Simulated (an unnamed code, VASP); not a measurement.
# Two plane-wave programs on HfS2

File INCAR:

```
  PREC = Accurate
  ENCUT = 400
  EDIFF = 1E-6
  ISMEAR = 0
  SIGMA = 0.02
  LREAL = F
  LASPH = T
  NELM = 120
  ALGO = Normal
  ISIF = 2
  LWAVE = F
  LCHARG = F
  LDIPOL = T
  IDIPOL = 3
  DIPOL = 0.5 0.5 0.500
  GGA = PE
  IVDW = 12
  NBANDS = 18
  GGA_COMPAT = F
  NELMDL = -8
```

File KPOINTS:

```
Automatic mesh
0
Gamma
  9 9 1
```

Contents of POSCAR:

```
HfS2
1.0
    3.6910000000      0.0000000000      0.0000000000
   -1.8455000000      3.1964997654      0.0000000000
    0.0000000000      0.0000000000     32.0000000000
Hf S
1 2
Direct
    0.0000000000      0.0000000000      0.5000000000
    0.3333333333      0.6666666667      0.5431250000
    0.6666666667      0.3333333333      0.4568750000
```

Input for the unnamed code:

```yaml
crystal:
  lattice:
    - [3.691, 0.0, 0.0]
    - [-1.8455, 3.1964997654, 0.0]
    - [0.0, 0.0, 32.0]
  atoms:
    - { symbol: Hf, position: [0.0, 0.0, 0.5] }
    - { symbol: S, position: [0.3333333333, 0.6666666667, 0.543125] }
    - { symbol: S, position: [0.6666666667, 0.3333333333, 0.456875] }
  periodic: [true, true, false]
basis:
  ecutwfc: 420
kpoints:
  mp_grid: { grid: [9, 9, 1] }
hamiltonian:
  xc: pbe
  pseudopotentials: { kind: paw, paw: { folder: soft_1 } }
  dispersion: d3bj
scf:
  occupations: { method: gaussian, width: 0.02 }
output:
  forces: true
  stress: true
  eigenvalues: true
```

Alike in both runs: task single point; functional PBE; dispersion D3(BJ); k mesh 9 × 9 × 1; occupations gaussian, width 0.02 eV; no spin polarisation.

|  | VASP | unnamed code |
| --- | --- | --- |
| version | VASP 6.6.1 | unnamed code |
| potentials or method | VASP PAW PBE potentials, release 64 (Hf_pv, S), cutoff 400 eV | scalar-relativistic, plane waves, PAW |
| valence electrons in the cell | 22 | 38 |

|  | VASP | unnamed code | unnamed code less VASP |
| --- | --- | --- | --- |
| gap on the k mesh at the Fermi level (eV) | 1.60 | 1.58 | -0.014 |
| least direct gap on the mesh (eV) | 2.11 | 2.09 | -0.019 |
| rms of the force components (eV/Å) | 0.199 | 0.229 | +0.0300 |

Atom by atom the forces differ by 0.030 eV/Å (rms over components). VASP's potentials hold 22 valence electrons a cell and the unnamed code's 38, so a difference there can come from the potentials and not from the codes.

Neither program's run includes spin-orbit coupling.

How long it took:

- unnamed code: 6.8 s of wall time on 1 thread of an Arm Neoverse V2, started by `dft run input.yaml --threads 1 --pin off --max-ram 3072MiB --backend cpu --events-out ev --progress --plain --runs-dir out`.

Each run was timed once on a host shared with other jobs, which can slow it. A run may also have computed things that aren't shown. The unnamed code was a development build. These times show the scale of the cost.
